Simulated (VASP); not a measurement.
# BeS2 (P-42_1m) in VASP: a series of runs, part 3 of 3

VASP 6.6.1. The steps go on from the part before.

**6. Relaxation of shape and atoms at fixed volume, PBE (18.89 Å³/atom)**

This run uses another cell than the first one, of 18.89 Å³/atom.

Contents of INCAR:

```
ALGO = Normal
EDIFF = 1E-6
EDIFFG = -0.01
ENCUT = 600
GGA = PE
IBRION = 2
ISIF = 4
ISMEAR = 0
LASPH = T
LCHARG = F
LREAL = F
LWAVE = F
NELM = 60
NSW = 50
PREC = Accurate
SIGMA = 0.02
```

Contents of KPOINTS:

```
k-points
0
Gamma
  6 6 6
```

Contents of POSCAR:

```
BeS2
1.0
    4.6090903584      0.0000000000      0.0000000000
    0.0000000000      4.6090903584      0.0000000000
    0.0000000000      0.0000000000      5.3351339344
Be S
2 4
Direct
    0.0000000000      0.0000000000      0.0000000000
    0.5000000000      0.5000000000      0.0000000000
    0.8397691066      0.3397691066      0.2138212990
    0.1602308934      0.6602308934      0.2138212990
    0.3397691066      0.1602308934      0.7861787010
    0.6602308934      0.8397691066      0.7861787010
```

Potentials or basis: VASP PAW PBE potentials, release 64 (Be, S).

Command:

```console
$ cat potpaw_PBE.64/Be/POTCAR potpaw_PBE.64/S/POTCAR > POTCAR
$ mpirun -np 1 vasp_std > vasp.out
```

OUTCAR:

```text
EDIFF = 1E-6
   EDIFFG = -0.01
   ENCUT = 600
   GGA = PE
   IBRION = 2
   ISIF = 4
   ISMEAR = 0
   LASPH = T
   LREAL = F
   NELM = 60
   NSW = 50
   PREC = Accurate

 ion  position               nearest neighbor table
   1  0.000  0.000  0.000-   3 2.07   4 2.07   5 2.07   6 2.07
   2  0.500  0.500  0.000-   3 2.07   4 2.07   5 2.07   6 2.07
   3  0.840  0.340  0.214-   1 2.07   2 2.07   4 2.09
   4  0.160  0.660  0.214-   1 2.07   2 2.07   3 2.09
   5  0.340  0.160  0.786-   1 2.07   2 2.07   6 2.09
   6  0.660  0.840  0.786-   1 2.07   2 2.07   5 2.09

  LATTYP: Found a simple tetragonal cell.
 ALAT       =     4.6090903584
 C/A-ratio  =     1.1575242661

  Lattice vectors:

 A1 = (   4.6090903584,   0.0000000000,   0.0000000000)
 A2 = (   0.0000000000,   4.6090903584,   0.0000000000)
 A3 = (   0.0000000000,   0.0000000000,   5.3351339344)

Analysis of symmetry for initial positions (statically):
=====================================================================
 Subroutine PRICEL returns:
 Original cell was already a primitive cell.

 Routine SETGRP: Setting up the symmetry group for a
 simple tetragonal supercell.

 Subroutine GETGRP returns: Found  8 space group operations
 (whereof  4 operations were pure point group operations)
 out of a pool of 16 trial point group operations.

The static configuration has the point symmetry S_4 .
 The point group associated with its full space group is D_2d.

Analysis of symmetry for dynamics (positions and initial velocities):
=====================================================================
 Subroutine PRICEL returns:
 Original cell was already a primitive cell.

 Routine SETGRP: Setting up the symmetry group for a
 simple tetragonal supercell.

 Subroutine GETGRP returns: Found  8 space group operations
 (whereof  4 operations were pure point group operations)
 out of a pool of 16 trial point group operations.

The dynamic configuration has the point symmetry S_4 .
 The point group associated with its full space group is D_2d.

 Subroutine INISYM returns: Found  8 space group operations
 (whereof  4 operations are pure point group operations),
 and found     1 'primitive' translations

----------------------------------------------------------------------------------------

                                     Primitive cell

  volume of cell :     113.3381

  direct lattice vectors                    reciprocal lattice vectors
     4.609090358  0.000000000  0.000000000     0.216962551  0.000000000  0.000000000
     0.000000000  4.609090358  0.000000000     0.000000000  0.216962551  0.000000000
     0.000000000  0.000000000  5.335133934     0.000000000  0.000000000  0.187436719

  length of vectors
     4.609090358  4.609090358  5.335133934     0.216962551  0.216962551  0.187436719

  position of ions in fractional coordinates (direct lattice)
     0.000000000  0.000000000  0.000000000
     0.500000000  0.500000000  0.000000000
     0.839769107  0.339769107  0.213821299
     0.160230893  0.660230893  0.213821299
     0.339769107  0.160230893  0.786178701
     0.660230893  0.839769107  0.786178701

[... 72 lines left out ...]
   ISTART =      0    job   : 0-new  1-cont  2-samecut
   ICHARG =      2    charge: 1-file 2-atom 10-const
   ISPIN  =      1    spin polarized calculation?
   LNONCOLLINEAR =      F non collinear calculations
   LSORBIT =      F    spin-orbit coupling
   LASPH  =      T    aspherical Exc in radial PAW
   ENCUT  =  600.0 eV  44.10 Ry    6.64 a.u.   9.21  9.21 10.66*2*pi/ulx,y,z
   NELM   =     60;   NELMIN=  2; NELMDL= -5     # of ELM steps
   EDIFF  = 0.1E-05   stopping-criterion for ELM
   LREAL  =      F    real-space projection
   EDIFFG = -.1E-01   stopping-criterion for IOM
   NSW    =     50    number of steps for IOM
   IBRION =      2    ionic relax: 0-MD 1-quasi-New 2-CG
   NFREE  =      1    steps in history (QN), initial steepest desc. (CG)
   ISIF   =      4    stress and relaxation
   ISYM   =      2    0-nonsym 1-usesym 2-fastsym
   POTIM  = 0.5000    time-step for ionic-motion
   TEBEG  =    0.0;   TEEND  =   0.0 temperature during run
   PSTRESS=    0.0 pullay stress
   NELECT =      28.0000    total number of electrons
   NUPDOWN=      -1.0000    fix difference up-down
   EMIN   =  10.00;   EMAX   =-10.00  energy-range for DOS
   EFERMI =   0.00;   METHOD = LEGACY
   ISMEAR =     0;   SIGMA  =   0.02  broadening in eV -4-tet -1-fermi 0-gaus
   EFERMI_NEDOS =   21; number of points for ismear=-14 and -15
   IALGO  =     38    algorithm
   IMIX   =      4    mixing-type and parameters
     AMIX     =   0.40;   BMIX     =  1.00
     AMIX_MAG =   1.60;   BMIX_MAG =  1.00
  volume/ion in A,a.u.               =      18.89       127.47
  Fermi-wavevector in a.u.,A,eV,Ry     =   1.027233  1.941189 14.356969  1.055207
  Thomas-Fermi vector in A             =   2.161167
   LORBIT       =      0    0 simple, 1 ext, 2 COOP (PROOUT), +10 PAW based schemes
   GGA     = PE    functional components
   LHFCALC =     F    Hartree Fock is set to
   AEXX    =    0.0000 exact exchange contribution
   IVDW    =     0    specifies the selected vdW correction
   LEPSILON=     F    determine dielectric tensor
   LRPA    =     F    only Hartree local field effects (RPA)
 conjugate gradient relaxation of ions
 non-spin polarized calculation
 Gauss-broadening in eV      SIGMA  =   0.02
  energy-cutoff  :      600.00
  volume of cell :      113.34
 maximum number of plane-waves:      3806
 NGX is ok and might be reduce to    40

--------------------------------------- Ionic step        1  -------------------------------------------

 number of electron      28.0000003 magnetization

 Free energy of the ion-electron system (eV)
  ---------------------------------------------------
  ext. energy  EPLUGINS =         0.00000000
  ---------------------------------------------------
  free energy    TOTEN  =       -27.48125932 eV

  energy without entropy =      -27.48125932  energy(sigma->0) =      -27.48125932

------------------------ aborting loop because EDIFF is reached ----------------------------------------

  FORCE on cell =-STRESS in cart. coord.  units (eV):
  Direction    XX          YY          ZZ          XY          YZ          ZX
  --------------------------------------------------------------------------------------
  -------------------------------------------------------------------------------------
  Total        2.3068726      2.3068726      1.4849485      0.0000000      0.0000000      0.0000000
  in kB       32.6105725     32.6105725     20.9916326      0.0000000      0.0000000      0.0000000
  external PRESSURE =      28.7375925 kB  Pullay stress =       0.0000000 kB
[... 101 lines left out ...]
  FREE ENERGIE OF THE ION-ELECTRON SYSTEM (eV)
  ---------------------------------------------------
  free  energy   TOTEN  =       -27.4944245092 eV

  energy  without entropy=      -27.4944245092  energy(sigma->0) =      -27.49442451

[... ionic steps 4 to 9 ...]

--------------------------------------- Ionic step       10  -------------------------------------------

 number of electron      28.0000002 magnetization

------------------------ aborting loop because EDIFF is reached ----------------------------------------
[... 75 lines left out ...]
--------------------------------------- Ionic step       12  -------------------------------------------

 number of electron      28.0000001 magnetization

 Free energy of the ion-electron system (eV)
  ---------------------------------------------------
  ext. energy  EPLUGINS =         0.00000000
  ---------------------------------------------------
  free energy    TOTEN  =       -27.50221503 eV

  energy without entropy =      -27.50221503  energy(sigma->0) =      -27.50221503

 E-fermi :   2.8017     XC(G=0):  -8.7704

 val. band max:        2.7128666995   @ k =   0.5000   0.5000   0.5000
 cond. band min:       4.8982070379   @ k =   0.3333   0.1667   0.0000
 fundamental gap:      2.1853403384
 Fermi energy:         2.8016851198

 k-point     1 :       0.0000    0.0000    0.0000
  band No.  band energies     occupation
      1     -12.1318      2.00000
      2     -11.0217      2.00000
      3      -7.6105      2.00000
      4      -7.6105      2.00000
      5      -2.6049      2.00000
      6      -2.0270      2.00000
[... 481 lines left out ...]
      5      -2.5161      2.00000
      6      -2.5161      2.00000
[... 10 lines left out ...]
     17       8.5350      0.00000
     18       8.5350      0.00000

 [... further k-points ...]

------------------------ aborting loop because EDIFF is reached ----------------------------------------

  FORCE on cell =-STRESS in cart. coord.  units (eV):
  Direction    XX          YY          ZZ          XY          YZ          ZX
  --------------------------------------------------------------------------------------
  -------------------------------------------------------------------------------------
  Total        0.7991230      0.7991230      0.7723924      0.0000000     -0.0000000      0.0000000
  in kB       11.2966174     11.2966174     10.9187475      0.0000000     -0.0000000      0.0000000
  external PRESSURE =      11.1706608 kB  Pullay stress =       0.0000000 kB
[... 21 lines left out ...]
  FREE ENERGIE OF THE ION-ELECTRON SYSTEM (eV)
  ---------------------------------------------------
  free  energy   TOTEN  =       -27.5022150331 eV

  energy  without entropy=      -27.5022150331  energy(sigma->0) =      -27.50221503

 reached required accuracy - stopping structural energy minimisation
```

OSZICAR:

```text
N       E                     dE             d eps       ncg     rms          rms(c)
DAV:   1     0.155966937521E+03    0.15597E+03   -0.13186E+04  1440   0.148E+03
DAV:   2    -0.160331755719E+02   -0.17200E+03   -0.16835E+03  1984   0.238E+02
DAV:   3    -0.281475528486E+02   -0.12114E+02   -0.12077E+02  2064   0.749E+01
DAV:   4    -0.283199699837E+02   -0.17242E+00   -0.17229E+00  1928   0.963E+00
[... 91 lines left out ...]
DAV:   1    -0.275022247963E+02   -0.52763E-04   -0.38219E-03  1440   0.337E-01    0.475E-02
DAV:   2    -0.275022239761E+02    0.82021E-06   -0.18747E-04  1580   0.984E-02    0.182E-02
DAV:   3    -0.275022177237E+02    0.62524E-05   -0.71807E-06  1882   0.194E-02    0.125E-02
DAV:   4    -0.275022149610E+02    0.27627E-05   -0.90846E-06  1560   0.171E-02    0.351E-03
DAV:   5    -0.275022150331E+02   -0.72062E-07   -0.10713E-06   796   0.730E-03
  12 F= -.27502215E+02 E0= -.27502215E+02  d E =-.433186E-04
```

CONTCAR:

```text
BeS2
   1.00000000000000
     4.6526214006786830    0.0000000000000000    0.0000000000000000
     0.0000000000000000    4.6526214006786830   -0.0000000000000000
     0.0000000000000000    0.0000000000000000    5.2357673812534946
  Be              S
     2     4
Direct
     0.0000000000000000    1.0000000000000000    1.0000000000000000
     0.5000000000000000    0.5000000000000000    1.0000000000000000
     0.8402082997761912    0.3402082997761909    0.2198828526878225
     0.1597917002238090    0.6597917002238088    0.2198828526878225
     0.3402082997761909    0.1597917002238090    0.7801171473121775
     0.6597917002238088    0.8402082997761912    0.7801171473121775

  0.00000000E+00  0.00000000E+00  0.00000000E+00
  0.00000000E+00  0.00000000E+00  0.00000000E+00
  0.00000000E+00  0.00000000E+00  0.00000000E+00
  0.00000000E+00  0.00000000E+00  0.00000000E+00
  0.00000000E+00  0.00000000E+00  0.00000000E+00
  0.00000000E+00  0.00000000E+00  0.00000000E+00
```

Wall time 11 min (1 thread of Intel Xeon Platinum 8488C (Sapphire Rapids), shared host); peak memory 0.3 GiB.

What came out:

| Quantity | Value |
| --- | --- |
| Free energy | -27.5022 eV |
| Energy gained by relaxing | 3.5 meV/atom |
| Ionic steps | 12 |
| Pressure after relaxing | 1.1 GPa |
| Largest force after relaxing | 0.010 eV/Å |
| Band gap on the k mesh | 2.19 eV (least direct gap 2.42 eV) |

Forces in eV/Å, atoms in the order of the input:
```
Be   0.000  0.000  0.000
Be   0.000  0.000  0.000
S    0.003  0.003  0.009
S   -0.003 -0.003  0.009
S    0.003 -0.003 -0.009
S   -0.003  0.003 -0.009
```

The path:
```csv
step,energy change (eV),largest force (eV/Å),pressure (GPa),volume (Å³)
1,0.0000,0.2246,2.87,113.34
2,-0.0099,0.1676,2.20,113.34
3,-0.0132,0.2440,1.51,113.34
4,-0.0190,0.1030,1.23,113.34
5,-0.0200,0.0351,1.07,113.34
6,-0.0203,0.0212,1.10,113.34
7,-0.0207,0.0112,1.16,113.34
8,-0.0206,0.0581,1.27,113.34
9,-0.0208,0.0296,1.20,113.34
10,-0.0209,0.0188,1.13,113.34
11,-0.0209,0.0146,1.14,113.34
12,-0.0210,0.0099,1.12,113.34
```

Final structure:
```yaml
crystal:
  lattice:
    - [4.65262, 0.00000, 0.00000]
    - [0.00000, 4.65262, 0.00000]
    - [0.00000, 0.00000, 5.23577]
  atoms:
    - { symbol: Be, position: [0.00000, 0.00000, 0.00000] }
    - { symbol: Be, position: [0.50000, 0.50000, 0.00000] }
    - { symbol: S, position: [0.84021, 0.34021, 0.21988] }
    - { symbol: S, position: [0.15979, 0.65979, 0.21988] }
    - { symbol: S, position: [0.34021, 0.15979, 0.78012] }
    - { symbol: S, position: [0.65979, 0.84021, 0.78012] }
```

Caveat: this functional lacks dispersion, which binds layers or chains, so the pressure and a relaxed spacing across them are unreliable. A k mesh can miss the band edges.

**7. Single point, PBE**

Contents of INCAR:

```
  PREC = Accurate
  ENCUT = 600
  EDIFF = 1E-6
  ISMEAR = 0
  SIGMA = 0.1
  LREAL = F
  LASPH = T
  NELM = 120
  ALGO = Normal
  ISIF = 2
  LWAVE = F
  LCHARG = F
  GGA = PE
  NBANDS = 40
  GGA_COMPAT = F
```

Contents of KPOINTS:

```
Automatic mesh
0
Gamma
  4 4 1
```

Contents of POSCAR:

```
BeS2
1.0
    4.6758804207      0.0000000000      0.0000000000
    0.0000000000      4.6758804207      0.0000000000
    0.0000000000      0.0000000000     11.7813837507
Be S
4 8
Direct
    1.0000000000      0.0000000000      0.0000000000
    0.0000000000      0.0000000000      0.5000000000
    0.5000000000      0.5000000000      0.0000000000
    0.5000000000      0.5000000000      0.5000000000
    0.8401156284      0.3401156284      0.0979375221
    0.8401156284      0.3401156284      0.5979375221
    0.1598843716      0.6598843716      0.0979375221
    0.1598843716      0.6598843716      0.5979375221
    0.3401156284      0.1598843716      0.4020624779
    0.3401156284      0.1598843716      0.9020624779
    0.6598843716      0.8401156284      0.4020624779
    0.6598843716      0.8401156284      0.9020624779
```

Potentials or basis: VASP PAW PBE potentials, release 64 (Be, S).

Command:

```console
$ cat potpaw_PBE.64/Be/POTCAR potpaw_PBE.64/S/POTCAR > POTCAR
$ mpirun -np 1 vasp_std > vasp.out
```

OUTCAR:

```text
PREC = Accurate
   ENCUT = 600
   EDIFF = 1E-6
   ISMEAR = 0
   LREAL = F
   LASPH = T
   NELM = 120
   ISIF = 2
   GGA = PE

 ion  position               nearest neighbor table
   1  0.000  0.000  0.000-   5 2.10   7 2.10  10 2.10  12 2.10
   2  0.000  0.000  0.500-   6 2.10   8 2.10   9 2.10  11 2.10
   3  0.500  0.500  0.000-   5 2.10   7 2.10  10 2.10  12 2.10
   4  0.500  0.500  0.500-   6 2.10   8 2.10   9 2.10  11 2.10
   5  0.840  0.340  0.098-   1 2.10   3 2.10   7 2.11
[... 480 lines left out ...]

 VOLUME and BASIS-vectors are now :
 -----------------------------------------------------------------------------
  energy-cutoff  :      600.00
  volume of cell :      257.59
      direct lattice vectors                 reciprocal lattice vectors
     4.675880421  0.000000000  0.000000000     0.213863467  0.000000000  0.000000000
     0.000000000  4.675880421  0.000000000     0.000000000  0.213863467  0.000000000
     0.000000000  0.000000000 11.781383751     0.000000000  0.000000000  0.084879673

 POSITION                                       TOTAL-FORCE (eV/Angst)
 -----------------------------------------------------------------------------------
      0.00000      0.00000      0.00000         0.000000     -0.000000      0.000000
      0.00000      0.00000      5.89069         0.000000     -0.000000      0.000000
      2.33794      2.33794      0.00000         0.000000     -0.000000      0.000000
      2.33794      2.33794      5.89069         0.000000     -0.000000      0.000000
      3.92828      1.59034      1.15384         0.071804      0.071804      0.005649
      3.92828      1.59034      7.04453         0.071804      0.071804      0.005649
      0.74760      3.08554      1.15384        -0.071804     -0.071804      0.005649
      0.74760      3.08554      7.04453        -0.071804     -0.071804      0.005649
      1.59034      0.74760      4.73685         0.071804     -0.071804     -0.005649
      1.59034      0.74760     10.62754         0.071804     -0.071804     -0.005649
      3.08554      3.92828      4.73685        -0.071804      0.071804     -0.005649
      3.08554      3.92828     10.62754        -0.071804      0.071804     -0.005649
 -----------------------------------------------------------------------------------
    total drift:                               -0.000000     -0.000000     -0.000000

  FREE ENERGIE OF THE ION-ELECTRON SYSTEM (eV)
  ---------------------------------------------------
  free  energy   TOTEN  =       -55.0705925178 eV

  energy  without entropy=      -55.0705925178  energy(sigma->0) =      -55.07059252
```

Run time: 87 s. Hardware: 1 thread of Intel Xeon 8481C, shared host; peak memory 0.4 GiB.

What came out:

```yaml
Free_energy: -55.0706 eV
Pressure: -0.1 GPa
Largest_force: 0.102 eV/Å
Band_gap_on_the_k_mesh: 2.39 eV
```

Forces on the atoms (eV/Å):
```
Be   0.000  0.000  0.000
Be   0.000  0.000  0.000
Be   0.000  0.000  0.000
Be   0.000  0.000  0.000
S    0.072  0.072  0.006
S    0.072  0.072  0.006
S   -0.072 -0.072  0.006
S   -0.072 -0.072  0.006
S    0.072 -0.072 -0.006
S    0.072 -0.072 -0.006
S   -0.072  0.072 -0.006
S   -0.072  0.072 -0.006
```

Levels at points of the mesh, in eV from the valence-band top:
| k point | band 24 | band 25 | band 26 | band 27 | band 28 | band 29 | band 30 | band 31 | band 32 | band 33 |
| --- | --- | --- | --- | --- | --- | --- | --- | --- | --- | --- |
| (0.00, 0.00, 0.00) | -1.52 | -0.48 | -0.48 | -0.45 | -0.45 | 2.88 | 2.88 | 2.97 | 2.97 | 4.44 |
| (0.50, 0.00, 0.00) | -1.95 | -0.16 | -0.16 | 0.00 | 0.00 | 2.60 | 2.60 | 2.94 | 2.94 | 5.66 |
| (0.50, 0.50, 0.00) | -0.36 | -0.36 | -0.36 | -0.05 | -0.05 | 3.48 | 3.48 | 3.51 | 3.51 | 5.52 |

Caveat: the k points lie up to 0.53 Å⁻¹ apart; this functional lacks dispersion, which binds layers or chains, so the pressure and a relaxed spacing across them are unreliable.

**8. Overview**

| task | cell | k mesh | cutoff (eV) | smearing | gap on the mesh (eV) | pressure (GPa) | largest force (eV/Å) |
| --- | --- | --- | --- | --- | --- | --- | --- |
| single point | a = 4.682, b = 4.682, c = 5.563 Å, 6 atoms, atomic positions A | 4 × 4 × 3 | 520 | gaussian 0.2 eV | 2.31 | -0.1 | 0.12 |
| relaxation of cell and atoms | relaxed from a = 4.570, b = 4.570, c = 4.970 Å, 6 atoms, atomic positions B | 4 × 4 × 3 | 600 | gaussian 0.2 eV | 2.35 | 0.6 | 0.08 |
| single point | a = 4.654, b = 4.654, c = 5.232 Å, 6 atoms, atomic positions C | 6 × 6 × 6 | 520 | gaussian 0.02 eV | 2.16 | 0.9 | 0.11 |
| single point | a = 4.676, b = 4.676, c = 5.891 Å, 6 atoms, atomic positions D | 6 × 6 × 6 | 520 | gaussian 0.02 eV | 2.44 | -0.2 | 0.10 |
| relaxation of shape and atoms at fixed volume | relaxed from a = 4.609, b = 4.609, c = 5.335 Å, 6 atoms, atomic positions E | 6 × 6 × 6 | 600 | gaussian 0.02 eV | 2.19 | 1.1 | 0.01 |
| single point | a = 4.676, b = 4.676, c = 11.781 Å, 12 atoms, atomic positions F | 4 × 4 × 1 | 600 | gaussian 0.1 eV | 2.39 | -0.1 | 0.10 |

Alike in all rows: level PBE; potentials or basis VASP PAW PBE potentials, release 64 (Be, S); no spin polarisation.

Caveats: some runs use coarse meshes; this functional lacks dispersion, which binds layers or chains, so the pressure and a relaxed spacing across them are unreliable; the volume moved by over 15 % at a fixed basis, so the end points are rough (at least some runs); the relaxation stopped at a loose force limit of 0.08 eV/Å, so its end isn't a converged minimum (at least some runs).

Total energies depend on the potentials used, so only differences within one code and one set of settings carry meaning.
